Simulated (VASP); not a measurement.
Write the native input for VASP 6.6.1 that does the following.

- Task: single point
- Functional: RPBE
- Potentials or basis: VASP PAW PBE potentials, release 64 (Ti_sv, Y_sv, O)
- Cutoff: 520 eV
- k mesh: 2 × 2 × 2, shifted
- Occupations: fermi-dirac, width 0.05 eV
- Spin: collinear spin
- Starting moments: [0.0, 0.0, 0.0, 0.16, 0.16, 0.16, 0.16, 0.16, 0.16, 0.0, 0.16, 0.0] μB
- Dipole correction: no
- Further INCAR settings: ALGO = Normal; EDIFF = 1e-06; NBANDS = 64

The structure of YTi3O8 (a cell with a defect) lies in POSCAR:

```
YTi3O8
1.0
    4.5914140000      0.0000000000      0.0000000000
    0.0000000000      4.5914140000      0.0000000000
    0.0000000000      0.0000000000      5.8777420000
Ti Y O
3 1 8
Direct
    0.9956270000      0.0001830000      0.9872400000
    0.0045450000      0.0059260000      0.5008660000
    0.4953070000      0.4913810000      0.7506710000
    0.5027690000      0.4914290000      0.2627870000
    0.3056520000      0.2805130000      0.9950290000
    0.3139790000      0.2911140000      0.5007250000
    0.7097740000      0.6947600000      0.0058280000
    0.7119230000      0.6853260000      0.5205200000
    0.2021440000      0.8058700000      0.2506950000
    0.2047600000      0.7951630000      0.7600220000
    0.8069390000      0.1997130000      0.2464750000
    0.8034000000      0.2037960000      0.7550020000
```

These files were run (other wordings do the same):

INCAR

```
SYSTEM = YTi3O8
PREC = Accurate ; ENCUT = 520
EDIFF = 1E-6 ; ISMEAR = -1
SIGMA = 0.05 ; LREAL = .False.
LASPH = .True. ; NELM = 200
ALGO = Normal ; ISIF = 2
LWAVE = .False. ; LCHARG = .False.
ISPIN = 2 ; MAGMOM = 0 0 0 0.16 0.16 0.16 0.16 0.16 0.16 0 0.16 0
LORBIT = 11 ; LMAXMIX = 4
GGA = RP ; NBANDS = 64
GGA_COMPAT = .False.
```

KPOINTS

```
Automatic mesh
0
Gamma
  2 2 2
  0.5 0.5 0.5
```

Potentials or basis: VASP PAW PBE potentials, release 64 (Ti_sv, Y_sv, O).

Command:

```bash
$ cat potpaw_PBE.64/Ti_sv/POTCAR potpaw_PBE.64/Y_sv/POTCAR potpaw_PBE.64/O/POTCAR > POTCAR
$ mpirun -np 1 vasp_std > vasp.out
```

Results of the run:

```
Pressure                                              : 39.9 GPa
Largest force                                         : 7.262 eV/Å
Band gap on the k mesh                                : 0.20 eV
Net moment                                            : 0.92 μB per cell
Site moments                                          : Ti -0.03, -0.02 (each value once); Y +0.12; O +0.10, +0.05, +0.13, +0.06, +0.18, +0.15, +0.07 (each value once) μB
Valence electrons inside the program's atomic spheres : Ti 10.35, 10.21, 10.33; Y 11.99; O 5.11, 5.17, 5.10, 5.12, 5.08 (each value once)
```

Caveat: the k points lie up to 0.68 Å⁻¹ apart; a moment this small can come from the mesh or the smearing; the PAW data sets were made with another functional, which shifts forces and pressure a little.

Run time: 3.8 min on 1 thread of Oxide Virtual Turin-like Processor, with other jobs on the host, peak memory 0.28 GiB.
